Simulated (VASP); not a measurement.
# GeSb4Te7 (P-3m1) in VASP: notebook

Aim: see how the results for GeSb4Te7 move with the level of theory and the settings. Levels: PBE, r2SCAN. Tasks: single point, relaxation of cell and atoms.

Everything below comes from runs of VASP 6.6.1. Logs are shortened: lines on timing, memory, paths and dates and some standing lists are left out, and cuts for length are marked.

### Step 1. The cell of the first run

It takes space group P-3m1 (No. 164, trigonal). The conventional cell has a = 4.319 Å, b = 4.319 Å, c = 24.627 Å, α = 90.00°, β = 90.00°, γ = 120.00°. Within 4.0 Å of Ge (site symmetry -3m) lie 6 Te at 3.01 Å. Within 4.0 Å of Sb (site symmetry 3m) lie 6 Te at 3.02 to 3.19 Å. Sb (site symmetry 3m) has 6 Te at 3.02 to 3.21 Å within 4.0 Å. Within 4.1 Å of Te (site symmetry 3m) lie 3 Sb at 3.02 Å and 3 Te at 4.06 Å. Te (site symmetry 3m) has 3 Sb at 3.02 Å and 3 Te at 4.06 Å within 4.1 Å. Te (site symmetry 3m) has 3 Ge at 3.01 Å and 3 Sb at 3.21 Å within 4.0 Å. Te (site symmetry -3m) has 6 Sb at 3.19 Å and 12 Te at 4.32 to 4.46 Å within 4.5 Å.

### Step 2. Single point, PBE

INCAR reads:

```
SYSTEM = GeSb4Te7
PREC     = Accurate       ! precision mode
ENCUT    = 520            ! plane-wave cutoff, eV
EDIFF    = 1E-7           ! SCF threshold, eV
ISMEAR   = 0              ! smearing method
SIGMA    = 0.05           ! smearing width, eV
LREAL    = .False.        ! projectors in reciprocal space
LASPH    = .True.         ! aspherical terms in the spheres
NELM     = 100            ! most SCF steps
ALGO     = Normal         ! electronic algorithm
ISIF     = 2              ! what is computed and relaxed
LWAVE    = .False.        ! write WAVECAR
LCHARG   = .False.        ! write CHGCAR
GGA      = PE             ! functional
NBANDS   = 50             ! bands
```

KPOINTS reads:

```
regular mesh
0
Gamma
  6 6 1
  0 0 0
```

POSCAR reads:

```
GeSb4Te7
1.0
    4.3187294490      0.0000000000      0.0000000000
   -2.1593647245      3.7401294149      0.0000000000
    0.0000000000      0.0000000000     24.6267618397
Ge Sb Te
1 4 7
Direct
    0.0000000000      0.0000000000      0.5000000000
    0.6666666667      0.3333333333      0.9190989043
    0.3333333333      0.6666666667      0.3492459472
    0.3333333333      0.6666666667      0.0809010957
    0.6666666667      0.3333333333      0.6507540528
    0.3333333333      0.6666666667      0.8496171098
    0.6666666667      0.3333333333      0.1503828902
    0.0000000000      0.0000000000      0.7197650319
    0.6666666667      0.3333333333      0.4312744857
    0.3333333333      0.6666666667      0.5687255143
    0.0000000000      0.0000000000      0.0000000000
    0.0000000000      0.0000000000      0.2802349681
```

Potentials or basis: VASP PAW PBE potentials, release 64 (Ge_d, Sb, Te).

Command:

```
> cat potpaw_PBE.64/Ge_d/POTCAR potpaw_PBE.64/Sb/POTCAR potpaw_PBE.64/Te/POTCAR > POTCAR
> mpirun -np 1 vasp_std > vasp.out
```

OUTCAR:

```text
SYSTEM = GeSb4Te7
   PREC = Accurate
   ENCUT = 520
   EDIFF = 1E-7
   ISMEAR = 0
   LREAL = .False.
   LASPH = .True.
   NELM = 100
   ISIF = 2
   GGA = PE

 ion  position               nearest neighbor table
   1  0.000  0.000  0.500-   9 3.01  10 3.01  10 3.01   9 3.01   9 3.01  10 3.01
   2  0.667  0.333  0.919-   6 3.02   6 3.02   6 3.02  11 3.19  11 3.19  11 3.19
   3  0.333  0.667  0.349-  12 3.02  12 3.02  12 3.02   9 3.21   9 3.21   9 3.21
   4  0.333  0.667  0.081-   7 3.02   7 3.02   7 3.02  11 3.19  11 3.19  11 3.19
   5  0.667  0.333  0.651-   8 3.02   8 3.02   8 3.02  10 3.21  10 3.21  10 3.21
   6  0.333  0.667  0.850-   2 3.02   2 3.02   2 3.02
   7  0.667  0.333  0.150-   4 3.02   4 3.02   4 3.02
   8  0.000  0.000  0.720-   5 3.02   5 3.02   5 3.02
   9  0.667  0.333  0.431-   1 3.01   1 3.01   1 3.01   3 3.21   3 3.21   3 3.21
  10  0.333  0.667  0.569-   1 3.01   1 3.01   1 3.01   5 3.21   5 3.21   5 3.21
  11  0.000  0.000  0.000-   2 3.19   4 3.19   4 3.19   2 3.19   2 3.19   4 3.19
  12  0.000  0.000  0.280-   3 3.02   3 3.02   3 3.02

  LATTYP: Found a hexagonal cell.
 ALAT       =     4.3187294490
 C/A-ratio  =     5.7023164175

  Lattice vectors:

 A1 = (   4.3187294490,   0.0000000000,   0.0000000000)
 A2 = (  -2.1593647245,   3.7401294149,   0.0000000000)
 A3 = (   0.0000000000,   0.0000000000,  24.6267618397)

Analysis of symmetry for initial positions (statically):
=====================================================================
 Subroutine PRICEL returns:
 Original cell was already a primitive cell.

 Routine SETGRP: Setting up the symmetry group for a
 hexagonal supercell.

 Subroutine GETGRP returns: Found 12 space group operations
 (whereof 12 operations were pure point group operations)
 out of a pool of 24 trial point group operations.

The static configuration has the point symmetry D_3d.

Analysis of symmetry for dynamics (positions and initial velocities):
=====================================================================
 Subroutine PRICEL returns:
 Original cell was already a primitive cell.

 Routine SETGRP: Setting up the symmetry group for a
 hexagonal supercell.

 Subroutine GETGRP returns: Found 12 space group operations
 (whereof 12 operations were pure point group operations)
 out of a pool of 24 trial point group operations.

The dynamic configuration has the point symmetry D_3d.

 Subroutine INISYM returns: Found 12 space group operations
 (whereof 12 operations are pure point group operations),
 and found     1 'primitive' translations

----------------------------------------------------------------------------------------

                                     Primitive cell

  volume of cell :     397.7864

  direct lattice vectors                    reciprocal lattice vectors
     4.318729449  0.000000000  0.000000000     0.231549582  0.133685214  0.000000000
    -2.159364725  3.740129415  0.000000000     0.000000000  0.267370427  0.000000000
     0.000000000  0.000000000 24.626761840     0.000000000  0.000000000  0.040606232

  length of vectors
     4.318729449  4.318729449 24.626761840     0.267370427  0.267370427  0.040606232

  position of ions in fractional coordinates (direct lattice)
     0.000000000  0.000000000  0.500000000
     0.666666667  0.333333333  0.919098904
     0.333333333  0.666666667  0.349245947
     0.333333333  0.666666667  0.080901096
     0.666666667  0.333333333  0.650754053
     0.333333333  0.666666667  0.849617110
     0.666666667  0.333333333  0.150382890
     0.000000000  0.000000000  0.719765032
     0.666666667  0.333333333  0.431274486
     0.333333333  0.666666667  0.568725514
     0.000000000  0.000000000  0.000000000
     0.000000000  0.000000000  0.280234968

  ion indices of the primitive-cell ions
   primitive index   ion index
                 1           1
                 2           2
                 3           3
                 4           4
                 5           5
                 6           6
                 7           7
                 8           8
[... 48 lines left out ...]
   IVDW    =     0    specifies the selected vdW correction
   LEPSILON=     F    determine dielectric tensor
   LRPA    =     F    only Hartree local field effects (RPA)
 non-spin polarized calculation
 Gauss-broadening in eV      SIGMA  =   0.05
  energy-cutoff  :      520.00
  volume of cell :      397.79
 maximum number of plane-waves:     10734
   NGX = 17   NGY = 17   NGZ = 91

 number of electron      75.9999997 magnetization

 Free energy of the ion-electron system (eV)
  ---------------------------------------------------
  ext. energy  EPLUGINS =         0.00000000
  ---------------------------------------------------
  free energy    TOTEN  =       -44.57934133 eV

  energy without entropy =      -44.57934133  energy(sigma->0) =      -44.57934133

 E-fermi :   5.8641     XC(G=0):  -9.0707

 val. band max:        5.5705462024   @ k =   0.0000   0.0000   0.0000
 cond. band min:       6.1405852943   @ k =   0.0000   0.0000   0.0000
 fundamental gap:      0.5700390919
 Fermi energy:         5.8640860270

 k-point     1 :       0.0000    0.0000    0.0000
  band No.  band energies     occupation
      1     -19.0863      2.00000
      2     -19.0863      2.00000
      3     -19.0836      2.00000
      4     -19.0802      2.00000
      5     -19.0802      2.00000
      6      -7.1527      2.00000
[... 42 lines left out ...]
     49       7.4719      0.00000
     50       7.4966      0.00000

 k-point     2 :       0.1667    0.0000    0.0000
  band No.  band energies     occupation
      1     -19.0869      2.00000
      2     -19.0862      2.00000
      3     -19.0833      2.00000
      4     -19.0803      2.00000
      5     -19.0798      2.00000
      6      -6.9121      2.00000
[... 257 lines left out ...]
 k-point     7 :       0.3333    0.3333    0.0000
  band No.  band energies     occupation
      1     -19.0874      2.00000
      2     -19.0874      2.00000
      3     -19.0823      2.00000
      4     -19.0794      2.00000
      5     -19.0794      2.00000
      6      -5.1325      2.00000
[... 42 lines left out ...]
     49       9.4539      0.00000
     50       9.4539      0.00000

------------------------ aborting loop because EDIFF is reached ----------------------------------------

  FORCE on cell =-STRESS in cart. coord.  units (eV):
  Direction    XX          YY          ZZ          XY          YZ          ZX
  --------------------------------------------------------------------------------------
  -------------------------------------------------------------------------------------
  Total       -0.1401815     -0.1401815     -0.0103584      0.0000000      0.0000000     -0.0000000
  in kB       -0.5646136     -0.5646136     -0.0417209      0.0000000      0.0000000     -0.0000000
  external PRESSURE =      -0.3903160 kB  Pullay stress =       0.0000000 kB

 VOLUME and BASIS-vectors are now :
 -----------------------------------------------------------------------------
  energy-cutoff  :      520.00
  volume of cell :      397.79
      direct lattice vectors                 reciprocal lattice vectors
     4.318729449  0.000000000  0.000000000     0.231549582  0.133685214  0.000000000
    -2.159364725  3.740129415  0.000000000     0.000000000  0.267370427  0.000000000
     0.000000000  0.000000000 24.626761840     0.000000000  0.000000000  0.040606232

 POSITION                                       TOTAL-FORCE (eV/Angst)
 -----------------------------------------------------------------------------------
      0.00000      0.00000     12.31338         0.000000      0.000000      0.000000
      2.15936      1.24671     22.63443         0.000000      0.000000      0.026664
     -0.00000      2.49342      8.60080         0.000000      0.000000      0.027703
     -0.00000      2.49342      1.99233        -0.000000     -0.000000     -0.026664
      2.15936      1.24671     16.02597        -0.000000     -0.000000     -0.027703
     -0.00000      2.49342     20.92332         0.000000     -0.000000     -0.023793
      2.15936      1.24671      3.70344        -0.000000      0.000000      0.023793
      0.00000      0.00000     17.72548         0.000000     -0.000000      0.024731
      2.15936      1.24671     10.62089         0.000000      0.000000     -0.013586
     -0.00000      2.49342     14.00587        -0.000000      0.000000      0.013586
      0.00000      0.00000      0.00000         0.000000      0.000000      0.000000
      0.00000      0.00000      6.90128        -0.000000      0.000000     -0.024731
 -----------------------------------------------------------------------------------
    total drift:                               -0.000000     -0.000000      0.000000

  FREE ENERGIE OF THE ION-ELECTRON SYSTEM (eV)
  ---------------------------------------------------
  free  energy   TOTEN  =       -44.5793413325 eV

  energy  without entropy=      -44.5793413325  energy(sigma->0) =      -44.57934133
```

Run time: 3 min. Hardware: 1 thread of Intel Xeon Platinum 8488C (Sapphire Rapids), shared host; peak memory 0.53 GiB.

What came out:

```
Free energy            : -44.5793 eV
Pressure               : 0.0 GPa
Largest force          : 0.028 eV/Å
Band gap on the k mesh : 0.57 eV
```

Forces in eV/Å, atoms in the order of the input:
```
Ge   0.000  0.000  0.000
Sb   0.000  0.000  0.027
Sb   0.000  0.000  0.028
Sb   0.000  0.000 -0.027
Sb   0.000  0.000 -0.028
Te   0.000  0.000 -0.024
Te   0.000  0.000  0.024
Te   0.000  0.000  0.025
Te   0.000  0.000 -0.014
Te   0.000  0.000  0.014
Te   0.000  0.000  0.000
Te   0.000  0.000 -0.025
```

Levels at points of the mesh, in eV from the valence-band top:
```
           k point  band 35  band 36  band 37  band 38  band 39  band 40  band 41  band 42
(0.00, 0.00, 0.00)    -0.93    -0.93    -0.18     0.00     0.57     0.63     0.75     0.75
(0.50, 0.00, 0.00)    -1.15    -1.11    -0.86    -0.73     0.96     0.97     1.30     1.48
```

Caveat: spin-orbit coupling is left out, which moves the levels of the heavy elements; this functional lacks dispersion, which binds layers or chains, so the pressure and a relaxed spacing across them are unreliable.

### Step 3. Relaxation of cell and atoms, PBE

This run uses another cell than the first one, of 32.71 Å³/atom.

INCAR reads:

```
SYSTEM = GeSb4Te7
ALGO = Normal
EDIFF = 1E-6
EDIFFG = -0.03
ENCUT = 600
GGA = PE
IBRION = 2
ISIF = 3
ISMEAR = 0
LASPH = .TRUE.
LCHARG = .FALSE.
LREAL = .FALSE.
LWAVE = .FALSE.
NELM = 60
NSW = 80
PREC = Accurate
SIGMA = 0.05
```

KPOINTS reads:

```
k-points
0
G
  6 6 1
  0 0 0
```

POSCAR reads:

```
GeSb4Te7
1.0
    4.2893002584      0.0000000000      0.0000000000
   -2.1446501292      3.7146429882      0.0000000000
    0.0000000000      0.0000000000     24.6377784500
Ge Sb Te
1 4 7
Direct
    0.0000000000      0.0000000000      0.5000000000
    0.6666666700      0.3333333300      0.9188986200
    0.3333333300      0.6666666700      0.3497515000
    0.3333333300      0.6666666700      0.0811013800
    0.6666666700      0.3333333300      0.6502485000
    0.3333333300      0.6666666700      0.8497318700
    0.6666666700      0.3333333300      0.1502681300
    0.0000000000      0.0000000000      0.7189782900
    0.6666666700      0.3333333300      0.4313943000
    0.3333333300      0.6666666700      0.5686057000
    0.0000000000      0.0000000000      0.0000000000
    0.0000000000      0.0000000000      0.2810217100
```

Potentials or basis: VASP PAW PBE potentials, release 64 (Ge_d, Sb, Te).

Command:

```
> cat potpaw_PBE.64/Ge_d/POTCAR potpaw_PBE.64/Sb/POTCAR potpaw_PBE.64/Te/POTCAR > POTCAR
> mpirun -np 1 vasp_std > vasp.out
```

Wall time 9.4 min (1 thread of Intel Xeon Platinum 8488C (Sapphire Rapids), shared host); peak memory 0.7 GiB.

It converged, with:

* Free energy: -44.5785 eV
* Relaxed volume: 33.16 Å³/atom
* Relaxed cell: a = 4.310 Å, b = 4.310 Å, c = 24.738 Å, α = 90.00°, β = 90.00°, γ = 120.00°
* Space group after relaxing (to 0.1 Å): P-3m1 (No. 164)
* Energy gained by relaxing: 1.1 meV/atom
* Ionic steps: 3
* Pressure after relaxing: 0.0 GPa
* Largest force after relaxing: 0.024 eV/Å
* Band gap on the k mesh: 0.60 eV

Forces on the atoms (eV/Å):
```
Ge   0.000  0.000  0.000
Sb   0.000  0.000  0.024
Sb   0.000  0.000 -0.009
Sb   0.000  0.000 -0.024
Sb   0.000  0.000  0.009
Te   0.000  0.000  0.005
Te   0.000  0.000 -0.005
Te   0.000  0.000  0.006
Te   0.000  0.000  0.007
Te   0.000  0.000 -0.007
Te   0.000  0.000  0.000
Te   0.000  0.000 -0.006
```

Stress tensor (GPa, compression positive):
```
 0.04  0.00  0.00
 0.00  0.04  0.00
 0.00  0.00 -0.10
```

The path:
```csv
step,energy change (eV),largest force (eV/Å),pressure (GPa),volume (Å³)
1,0.0000,0.1386,0.71,392.56
2,-0.0094,0.0794,-0.38,400.82
3,-0.0133,0.0238,-0.01,397.88
```

Final structure:
```yaml
crystal:
  lattice:
    - [4.30951, 0.00000, 0.00000]
    - [-2.15475, 3.73214, 0.00000]
    - [0.00000, 0.00000, 24.73783]
  atoms:
    - { symbol: Ge, position: [0.00000, 0.00000, 0.50000] }
    - { symbol: Sb, position: [0.66667, 0.33333, 0.91904] }
    - { symbol: Sb, position: [0.33333, 0.66667, 0.34984] }
    - { symbol: Sb, position: [0.33333, 0.66667, 0.08096] }
    - { symbol: Sb, position: [0.66667, 0.33333, 0.65016] }
    - { symbol: Te, position: [0.33333, 0.66667, 0.84956] }
    - { symbol: Te, position: [0.66667, 0.33333, 0.15044] }
    - { symbol: Te, position: [0.00000, 0.00000, 0.71915] }
    - { symbol: Te, position: [0.66667, 0.33333, 0.43141] }
    - { symbol: Te, position: [0.33333, 0.66667, 0.56859] }
    - { symbol: Te, position: [0.00000, 0.00000, 0.00000] }
    - { symbol: Te, position: [0.00000, 0.00000, 0.28085] }
```

Levels at points of the mesh, in eV from the valence-band top:
```csv
k point,band 34,band 35,band 36,band 37,band 38,band 39,band 40,band 41,band 42,band 43
"(0.00, 0.00, 0.00)",-0.97,-0.90,-0.90,-0.17,0.00,0.60,0.65,0.76,0.76,0.86
"(0.50, 0.00, 0.00)",-1.34,-1.14,-1.11,-0.87,-0.74,0.96,0.97,1.29,1.45,1.49
```

Caveat: spin-orbit coupling is left out, which moves the levels of the heavy elements; this functional lacks dispersion, which binds layers or chains, so the pressure and a relaxed spacing across them are unreliable. A k mesh can miss the band edges.

### Step 4. Single point, r2SCAN (33.02 Å³/atom)

This run uses another cell than the first one, of 33.02 Å³/atom.

POSCAR reads:

```
GeSb4Te7
1.0
    4.2944142763      0.0000000000      0.0000000000
   -2.1472071381      3.7190718576      0.0000000000
    0.0000000000      0.0000000000     24.8068013698
Ge Sb Te
1 4 7
Direct
    0.0000000000      0.0000000000      0.5000000000
    0.6666666667      0.3333333333      0.9195863244
    0.3333333333      0.6666666667      0.3507967188
    0.3333333333      0.6666666667      0.0804136756
    0.6666666667      0.3333333333      0.6492032812
    0.3333333333      0.6666666667      0.8511824615
    0.6666666667      0.3333333333      0.1488175385
    0.0000000000      0.0000000000      0.7173430573
    0.6666666667      0.3333333333      0.4320542111
    0.3333333333      0.6666666667      0.5679457889
    0.0000000000      0.0000000000      0.0000000000
    0.0000000000      0.0000000000      0.2826569427
```

INCAR.step1 reads:

```
  PREC = Accurate
  ENCUT = 520
  ISMEAR = 0
  SIGMA = 0.05
  LREAL = False
  LASPH = True
  NELM = 80
  NBANDS = 50
  GGA = PE
  ALGO = Normal
  EDIFF = 1E-4
  LWAVE = True
  LCHARG = False
```

INCAR.step2 reads:

```
  PREC = Accurate
  ENCUT = 520
  EDIFF = 1E-6
  ISMEAR = 0
  SIGMA = 0.05
  LREAL = False
  LASPH = True
  NELM = 80
  ALGO = Normal
  ISIF = 2
  LWAVE = False
  LCHARG = False
  METAGGA = R2SCAN
  LMIXTAU = True
  NBANDS = 50
  ISTART = 1
```

KPOINTS reads:

```
Automatic mesh
0
Gamma
  10 10 2
```

Command:

```
> cat potpaw_PBE.64/Ge_d/POTCAR potpaw_PBE.64/Sb/POTCAR potpaw_PBE.64/Te/POTCAR > POTCAR
> cp INCAR.step1 INCAR
> mpirun -np 1 vasp_std > vasp.out
> cp INCAR.step2 INCAR
> mpirun -np 1 vasp_std > vasp.out
```

Run time: 61 min. Hardware: 1 thread of Oxide Virtual Turin-like, shared host; peak memory 0.77 GiB.

The run converged. Its results:

| Item | Value |
| --- | --- |
| Free energy | -295.9416 eV |
| Pressure | -0.1 GPa |
| Largest force | 0.026 eV/Å |
| Band gap on the k mesh | 0.60 eV |

Forces on the atoms (eV/Å):
```
Ge   0.000  0.000  0.000
Sb   0.000  0.000  0.026
Sb   0.000  0.000  0.024
Sb   0.000  0.000 -0.026
Sb   0.000  0.000 -0.024
Te   0.000  0.000 -0.016
Te   0.000  0.000  0.016
Te   0.000  0.000  0.014
Te   0.000  0.000 -0.013
Te   0.000  0.000  0.013
Te   0.000  0.000  0.000
Te   0.000  0.000 -0.014
```

Levels at points of the mesh, in eV from the valence-band top:
| k point | band 35 | band 36 | band 37 | band 38 | band 39 | band 40 | band 41 | band 42 |
| --- | --- | --- | --- | --- | --- | --- | --- | --- |
| (0.00, 0.00, 0.00) | -1.01 | -0.99 | -0.21 | -0.08 | 0.65 | 0.69 | 0.69 | 0.76 |
| (0.50, 0.00, 0.00) | -1.40 | -1.34 | -0.99 | -0.77 | 1.00 | 1.00 | 1.29 | 1.50 |
| (0.00, 0.00, 0.50) | -1.15 | -0.74 | -0.32 | 0.00 | 0.60 | 0.66 | 0.66 | 0.80 |
| (0.50, 0.00, 0.50) | -1.47 | -1.28 | -1.02 | -0.60 | 0.77 | 1.02 | 1.20 | 1.34 |

Caveat: the PAW data sets were made with another functional, which shifts forces and pressure a little; spin-orbit coupling is left out, which moves the levels of the heavy elements. A k mesh can miss the band edges.

### Step 5. Summary

| task | level | cell | k mesh | cutoff (eV) | gap on the mesh (eV) | pressure (GPa) | largest force (eV/Å) |
| --- | --- | --- | --- | --- | --- | --- | --- |
| single point | PBE | a = 4.319, b = 4.319, c = 24.627 Å, angles 90.0, 90.0, 120.0°, 12 atoms, atomic positions A | 6 × 6 × 1 | 520 | 0.57 | 0.0 | 0.03 |
| relaxation of cell and atoms | PBE | relaxed from a = 4.289, b = 4.289, c = 24.638 Å, angles 90.0, 90.0, 120.0°, 12 atoms, atomic positions B | 6 × 6 × 1 | 600 | 0.60 | 0.0 | 0.02 |
| single point | r2SCAN | a = 4.294, b = 4.294, c = 24.807 Å, angles 90.0, 90.0, 120.0°, 12 atoms, atomic positions C | 10 × 10 × 2 | 520 | 0.60 | -0.1 | 0.03 |

Alike in all rows: potentials or basis VASP PAW PBE potentials, release 64 (Ge_d, Sb, Te); no spin polarisation; smearing gaussian 0.05 eV.

Caveats: spin-orbit coupling is left out, which moves the levels of the heavy elements; this functional lacks dispersion, which binds layers or chains, so the pressure and a relaxed spacing across them are unreliable (at least some runs); the PAW data sets were made with another functional, which shifts forces and pressure a little (at least some runs).

Total energies depend on the potentials used, so only differences within one code and one set of settings carry meaning.
